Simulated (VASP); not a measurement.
# Co (Pm-3m) in VASP: further runs

The runs below take Co through single point, relaxation of cell and atoms, with revPBE.

Everything below comes from runs of VASP 6.6.1. Logs are shortened: lines on timing, memory, paths and dates and some standing lists are left out, and cuts for length are marked.

## (1) The cell of the first run

It takes space group Pm-3m (No. 221, cubic). Conventional cell: a = 2.360 Å, b = 2.360 Å, c = 2.360 Å, α = 90.00°, β = 90.00°, γ = 90.00°. Within 3.1 Å of Co (site symmetry m-3m) lie 6 Co at 2.36 Å.

## (2) Single point, revPBE (volume scaled by 1.08)

File INCAR:

```
SYSTEM = Co
PREC = Accurate
ENCUT = 520
EDIFF = 1E-6
ISMEAR = -1
SIGMA = 0.1
LREAL = .FALSE.
LASPH = .TRUE.
NELM = 100
ALGO = Normal
ISIF = 2
LWAVE = .FALSE.
LCHARG = .TRUE.
GGA = RE
LELF = .TRUE.
LVHAR = .TRUE.
NBANDS = 10
```

File KPOINTS:

```
regular mesh
0
G
  15 15 15
  0 0 0
```

File POSCAR:

```
Co
1.0
    2.3596390473      0.0000000000      0.0000000000
    0.0000000000      2.3596390473      0.0000000000
    0.0000000000      0.0000000000      2.3596390473
Co
1
Direct
    0.0000000000      0.0000000000      0.0000000000
```

Potentials or basis: VASP PAW PBE potentials, release 64 (Co).

On the command line:

```bash
> cat potpaw_PBE.64/Co/POTCAR > POTCAR
> mpirun -np 1 vasp_std > vasp.out
```

OUTCAR:

```text
SYSTEM = Co
   PREC = Accurate
   ENCUT = 520
   EDIFF = 1E-6
   ISMEAR = -1
   LREAL = .FALSE.
   LASPH = .TRUE.
   NELM = 100
   ISIF = 2
   GGA = RE

 ion  position               nearest neighbor table
   1  0.000  0.000  0.000-

  LATTYP: Found a simple cubic cell.
 ALAT       =     2.3596390473

  Lattice vectors:

 A1 = (   2.3596390473,   0.0000000000,   0.0000000000)
 A2 = (   0.0000000000,   2.3596390473,   0.0000000000)
 A3 = (   0.0000000000,   0.0000000000,   2.3596390473)

Analysis of symmetry for initial positions (statically):
=====================================================================
 Subroutine PRICEL returns:
 Original cell was already a primitive cell.

 Routine SETGRP: Setting up the symmetry group for a
 simple cubic supercell.

 Subroutine GETGRP returns: Found 48 space group operations
 (whereof 48 operations were pure point group operations)
 out of a pool of 48 trial point group operations.

The static configuration has the point symmetry O_h .

Analysis of symmetry for dynamics (positions and initial velocities):
=====================================================================
 Subroutine PRICEL returns:
 Original cell was already a primitive cell.

 Routine SETGRP: Setting up the symmetry group for a
 simple cubic supercell.

 Subroutine GETGRP returns: Found 48 space group operations
 (whereof 48 operations were pure point group operations)
 out of a pool of 48 trial point group operations.

The dynamic configuration has the point symmetry O_h .

 Subroutine INISYM returns: Found 48 space group operations
 (whereof 48 operations are pure point group operations),
 and found     1 'primitive' translations

----------------------------------------------------------------------------------------

                                     Primitive cell

  volume of cell :      13.1382

  direct lattice vectors                    reciprocal lattice vectors
     2.359639047  0.000000000  0.000000000     0.423793631  0.000000000  0.000000000
     0.000000000  2.359639047  0.000000000     0.000000000  0.423793631  0.000000000
     0.000000000  0.000000000  2.359639047     0.000000000  0.000000000  0.423793631

  length of vectors
     2.359639047  2.359639047  2.359639047     0.423793631  0.423793631  0.423793631

  position of ions in fractional coordinates (direct lattice)
     0.000000000  0.000000000  0.000000000

  ion indices of the primitive-cell ions
   primitive index   ion index
                 1           1

----------------------------------------------------------------------------------------

 KPOINTS: regular mesh

Automatic generation of k-mesh.
 Grid dimensions read from file:
 generate k-points for:   15   15   15

 Generating k-lattice:

  Cartesian coordinates                     Fractional coordinates (reciprocal lattice)
     0.028252909  0.000000000  0.000000000     0.066666667  0.000000000  0.000000000
     0.000000000  0.028252909  0.000000000     0.000000000  0.066666667  0.000000000
     0.000000000  0.000000000  0.028252909     0.000000000  0.000000000  0.066666667

  Length of vectors
     0.028252909  0.028252909  0.028252909

  Shift w.r.t. Gamma in fractional coordinates (k-lattice)
     0.000000000  0.000000000  0.000000000

 Subroutine IBZKPT returns following result:
 ===========================================

 Found    120 irreducible k-points:

 Following reciprocal coordinates:
            Coordinates               Weight
  0.000000  0.000000  0.000000      1.000000
  0.066667  0.000000  0.000000      6.000000
  0.133333  0.000000  0.000000      6.000000
  0.200000  0.000000  0.000000      6.000000
  0.266667  0.000000  0.000000      6.000000
  0.333333  0.000000  0.000000      6.000000
[... 16 lines left out ...]
  0.266667  0.200000  0.000000     24.000000
  0.333333  0.200000  0.000000     24.000000
 [... further k-points ...]
   k-points           NKPTS =    120   k-points in BZ     NKDIM =    120   number of bands    NBANDS=     10
   number of dos      NEDOS =    301   number of ions     NIONS =      1
   total plane-waves  NPLWV =   5832
   dimension x,y,z NGX =    18 NGY =   18 NGZ =   18
   dimension x,y,z NGXF=    36 NGYF=   36 NGZF=   36
   ions per type =               1
   NGX,Y,Z   is equivalent  to a cutoff of  12.68, 12.68, 12.68 a.u.
   NGXF,Y,Z  is equivalent  to a cutoff of  25.36, 25.36, 25.36 a.u.
 SYSTEM =  Co
   PREC   = accura    normal or accurate (medium, high low for compatibility)
   ISTART =      0    job   : 0-new  1-cont  2-samecut
   ICHARG =      2    charge: 1-file 2-atom 10-const
   ISPIN  =      1    spin polarized calculation?
   LNONCOLLINEAR =      F non collinear calculations
   LSORBIT =      F    spin-orbit coupling
   LASPH  =      T    aspherical Exc in radial PAW
   ENCUT  =  520.0 eV  38.22 Ry    6.18 a.u.   4.39  4.39  4.39*2*pi/ulx,y,z
   NELM   =    100;   NELMIN=  2; NELMDL= -5     # of ELM steps
   EDIFF  = 0.1E-05   stopping-criterion for ELM
   LREAL  =      F    real-space projection
   EDIFFG = 0.1E-04   stopping-criterion for IOM
   NSW    =      0    number of steps for IOM
   IBRION =     -1    ionic relax: 0-MD 1-quasi-New 2-CG
   NFREE  =      0    steps in history (QN), initial steepest desc. (CG)
   ISIF   =      2    stress and relaxation
   ISYM   =      2    0-nonsym 1-usesym 2-fastsym
   POTIM  = 0.5000    time-step for ionic-motion
   TEBEG  =    0.0;   TEEND  =   0.0 temperature during run
   PSTRESS=    0.0 pullay stress
   NELECT =       9.0000    total number of electrons
   NUPDOWN=      -1.0000    fix difference up-down
   EMIN   =  10.00;   EMAX   =-10.00  energy-range for DOS
   EFERMI =   0.00;   METHOD = LEGACY
   ISMEAR =    -1;   SIGMA  =   0.10  broadening in eV -4-tet -1-fermi 0-gaus
   EFERMI_NEDOS =   21; number of points for ismear=-14 and -15
   IALGO  =     38    algorithm
   IMIX   =      4    mixing-type and parameters
     AMIX     =   0.40;   BMIX     =  1.00
     AMIX_MAG =   1.60;   BMIX_MAG =  1.00
  volume/ion in A,a.u.               =      13.14        88.66
  Fermi-wavevector in a.u.,A,eV,Ry     =   1.443145  2.727149 28.336428  2.082669
  Thomas-Fermi vector in A             =   2.561586
   LORBIT       =      0    0 simple, 1 ext, 2 COOP (PROOUT), +10 PAW based schemes
   GGA     = RE    functional components
   LHFCALC =     F    Hartree Fock is set to
   AEXX    =    0.0000 exact exchange contribution
   IVDW    =     0    specifies the selected vdW correction
   LEPSILON=     F    determine dielectric tensor
   LRPA    =     F    only Hartree local field effects (RPA)
 non-spin polarized calculation
  energy-cutoff  :      520.00
  volume of cell :       13.14
 maximum number of plane-waves:       365
 NGX is ok and might be reduce to    18
   NGX =  9   NGY =  9   NGZ =  9

 number of electron       8.9999993 magnetization

 Free energy of the ion-electron system (eV)
  ---------------------------------------------------
  ext. energy  EPLUGINS =         0.00000000
  ---------------------------------------------------
  free energy    TOTEN  =        -5.59327070 eV

  energy without entropy =       -5.48468535  energy(sigma->0) =       -5.53897803

 E-fermi :   7.7554     XC(G=0): -12.1390

 val. band max:        7.7547974921   @ k =   0.2000   0.2000   0.0000
 cond. band min:       7.7590357179   @ k =   0.1333   0.1333   0.0667
 fundamental gap:      0.0042382258
 Fermi energy:         7.7554155583

 k-point     1 :       0.0000    0.0000    0.0000
  band No.  band energies     occupation
      1       0.1586      2.00000
      2       4.6412      2.00000
      3       4.6412      2.00000
      4       8.1643      0.03295
      5       8.1643      0.03295
      6       8.1643      0.03295
      7      26.8872      0.00000
      8      26.8872      0.00000
      9      26.8872      0.00000
     10      30.6263      0.00000

 k-point     2 :       0.0667    0.0000    0.0000
  band No.  band energies     occupation
      1       0.2878      2.00000
      2       4.6606      2.00000
      3       4.7032      2.00000
      4       8.1107      0.05571
      5       8.1107      0.05571
      6       8.1686      0.03160
      7      25.2456      0.00000
      8      27.0653      0.00000
      9      27.0653      0.00000
     10      30.6420      0.00000

 k-point     3 :       0.1333    0.0000    0.0000
  band No.  band energies     occupation
      1       0.6675      2.00000
      2       4.7159      2.00000
      3       4.8831      2.00000
      4       7.9617      0.22554
      5       7.9617      0.22554
      6       8.1807      0.02805
      7      22.5713      0.00000
      8      27.5880      0.00000
      9      27.5880      0.00000
     10      30.6890      0.00000

 k-point     4 :       0.2000    0.0000    0.0000
  band No.  band energies     occupation
      1       1.2733      2.00000
      2       4.7983      2.00000
      3       5.1643      2.00000
      4       7.7491      1.03154
      5       7.7491      1.03154
      6       8.1985      0.02353
      7      19.8990      0.00000
      8      28.4245      0.00000
      9      28.4245      0.00000
     10      30.7668      0.00000
[... 222 lines left out ...]
 k-point    22 :       0.2000    0.2000    0.0000
  band No.  band energies     occupation
      1       2.3076      2.00000
      2       5.1034      2.00000
      3       5.5655      2.00000
      4       7.3659      1.96011
      5       7.7548      1.00309
      6       7.8494      0.56197
      7      20.2201      0.00000
      8      21.8985      0.00000
      9      29.9107      0.00000
     10      32.2251      0.00000

 k-point    23 :       0.2667    0.2000    0.0000
  band No.  band energies     occupation
      1       2.9962      2.00000
      2       5.2066      2.00000
      3       5.8833      2.00000
      4       7.2784      1.98319
      5       7.5679      1.73419
      6       7.8425      0.59001
      7      18.2186      0.00000
      8      22.2009      0.00000
      9      30.9870      0.00000
     10      32.5058      0.00000

 k-point    24 :       0.3333    0.2000    0.0000
  band No.  band energies     occupation
      1       3.7179      2.00000
      2       5.2759      2.00000
      3       6.0542      2.00000
      4       7.3650      1.96050
      5       7.5560      1.76029
      6       7.8675      0.49175
      7      15.9708      0.00000
      8      23.1553      0.00000
      9      31.3908      0.00000
     10      32.2926      0.00000

 [... further k-points ...]
[... 5 lines left out ...]
  --------------------------------------------------------------------------------------
  -------------------------------------------------------------------------------------
  Total       -0.9136105     -0.9136105     -0.9136105      0.0000000      0.0000000      0.0000000
  in kB     -111.4127613   -111.4127613   -111.4127613      0.0000000      0.0000000      0.0000000
  external PRESSURE =    -111.4127613 kB  Pullay stress =       0.0000000 kB

 VOLUME and BASIS-vectors are now :
 -----------------------------------------------------------------------------
  energy-cutoff  :      520.00
  volume of cell :       13.14
      direct lattice vectors                 reciprocal lattice vectors
     2.359639047  0.000000000  0.000000000     0.423793631  0.000000000  0.000000000
     0.000000000  2.359639047  0.000000000     0.000000000  0.423793631  0.000000000
     0.000000000  0.000000000  2.359639047     0.000000000  0.000000000  0.423793631

 POSITION                                       TOTAL-FORCE (eV/Angst)
 -----------------------------------------------------------------------------------
      0.00000      0.00000      0.00000         0.000000      0.000000      0.000000
 -----------------------------------------------------------------------------------
    total drift:                                0.000000      0.000000      0.000000

  FREE ENERGIE OF THE ION-ELECTRON SYSTEM (eV)
  ---------------------------------------------------
  free  energy   TOTEN  =        -5.5932707032 eV

  energy  without entropy=       -5.4846853501  energy(sigma->0) =       -5.53897803
```

It took 6 s on 1 thread of Intel Xeon 6975P-C (Granite Rapids), shared host; peak memory 0.13 GiB.

What came out:

```
Free energy : -5.5933 eV
Pressure    : -11.1 GPa
```

Caveat: the PAW data sets were made with another functional, which shifts forces and pressure a little; the run has no spin polarisation.

(Part 1 of 2 ends here.)
